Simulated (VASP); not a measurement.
Crystal: TiO2.

```
Ti O
1.0
     4.81270    0.00000    0.00000
     0.00000    4.87188    0.00000
    -0.86289    0.00000    4.96659
Ti O
4 8
Direct
  0.27744 0.05281 0.21315
  0.72256 0.55281 0.28685
  0.72256 0.94719 0.78685
  0.27744 0.44719 0.71315
  0.06384 0.17697 0.85156
  0.93616 0.67697 0.64844
  0.93616 0.82303 0.14844
  0.06384 0.32303 0.35156
  0.44536 0.75763 0.46677
  0.55464 0.25763 0.03323
  0.55464 0.24237 0.53323
  0.44536 0.74237 0.96677
```

| Item | Value |
| --- | --- |
| Program | VASP 6.6.1 |
| Task | relaxation of cell and atoms |
| Functional | PBE |
| Potentials or basis | VASP PAW PBE potentials, release 64 (Ti_sv, O) |
| Cutoff | 600 eV |
| k mesh | 6 × 6 × 6 |
| Occupations | fermi-dirac, width 0.05 eV |
| Spin | no spin polarisation |

At the start: pressure 4.7 GPa; volume 9.70 Å³/atom.

**Question.** Where does the relaxation end?

**Answer.** Over 27 steps the energy falls by 3.4 meV/atom and the volume is 9.95 Å³/atom (+2.5 %); space group P2_1/c (No. 14, to 0.1 Å) before and after.

Step by step:
| step | energy change (eV) | largest force (eV/Å) | pressure (GPa) | volume (Å³) |
| --- | --- | --- | --- | --- |
| 1 | 0.0000 | 0.0995 | 4.65 | 116.45 |
| 2 | 0.0118 | 0.2583 | -5.13 | 121.27 |
| 3 | -0.0319 | 0.1370 | -0.07 | 118.64 |
| 4 | -0.0319 | 0.1350 | 0.03 | 118.59 |
| 5 | -0.0346 | 0.0810 | 0.07 | 118.73 |
| 6 | -0.0347 | 0.0912 | 0.06 | 118.75 |
| 7 | -0.0369 | 0.0565 | -0.06 | 118.89 |
| 8 | -0.0375 | 0.0538 | -0.15 | 119.03 |
| 9 | -0.0389 | 0.0358 | 0.12 | 118.94 |
| 10 | -0.0392 | 0.0301 | 0.36 | 118.89 |
| 11 | -0.0396 | 0.0377 | -0.25 | 119.29 |
| 12 | -0.0397 | 0.0262 | -0.11 | 119.17 |
| 13 | -0.0401 | 0.0163 | -0.04 | 119.21 |
| 14 | -0.0402 | 0.0171 | -0.02 | 119.23 |
| 15 | -0.0403 | 0.0189 | 0.02 | 119.23 |
| 16 | -0.0403 | 0.0220 | 0.03 | 119.23 |
| 17 | -0.0405 | 0.0181 | 0.03 | 119.26 |
| 18 | -0.0405 | 0.0201 | 0.03 | 119.27 |
| 19 | -0.0406 | 0.0185 | -0.04 | 119.33 |
| 20 | -0.0407 | 0.0182 | -0.15 | 119.41 |
| 21 | -0.0409 | 0.0144 | -0.07 | 119.37 |
| 22 | -0.0409 | 0.0124 | 0.02 | 119.33 |
| 23 | -0.0409 | 0.0158 | 0.24 | 119.25 |
| 24 | -0.0410 | 0.0120 | 0.13 | 119.30 |
| 25 | -0.0410 | 0.0124 | 0.05 | 119.35 |
| 26 | -0.0411 | 0.0140 | 0.01 | 119.38 |
| 27 | -0.0411 | 0.0073 | -0.02 | 119.40 |

Final structure:
```cif
data_structure
_symmetry_space_group_name_H-M 'P 1'
_symmetry_Int_Tables_number 1
_cell_length_a 4.8503
_cell_length_b 4.9074
_cell_length_c 5.0954
_cell_angle_alpha 90.000
_cell_angle_beta 100.103
_cell_angle_gamma 90.000
_cell_volume 119.40
loop_
_atom_site_label
_atom_site_type_symbol
_atom_site_fract_x
_atom_site_fract_y
_atom_site_fract_z
_atom_site_occupancy
Ti1 Ti 0.27638 0.05642 0.21604 1
Ti2 Ti 0.72362 0.55642 0.28396 1
Ti3 Ti 0.72362 0.94358 0.78396 1
Ti4 Ti 0.27638 0.44358 0.71604 1
O1 O 0.06231 0.17893 0.85400 1
O2 O 0.93769 0.67893 0.64600 1
O3 O 0.93769 0.82107 0.14600 1
O4 O 0.06231 0.32107 0.35400 1
O5 O 0.44809 0.75840 0.45988 1
O6 O 0.55191 0.25840 0.04012 1
O7 O 0.55191 0.24160 0.54012 1
O8 O 0.44809 0.74160 0.95988 1
```

Cost: the PBE cell relaxation behind this (12 atoms in its input) took 25 min of wall time on 4 MPI ranks of Intel Xeon 6975P-C (Granite Rapids). Launch command: `mpirun -np 4 vasp_std > vasp.out`. The host was shared with other jobs, which can slow a run.
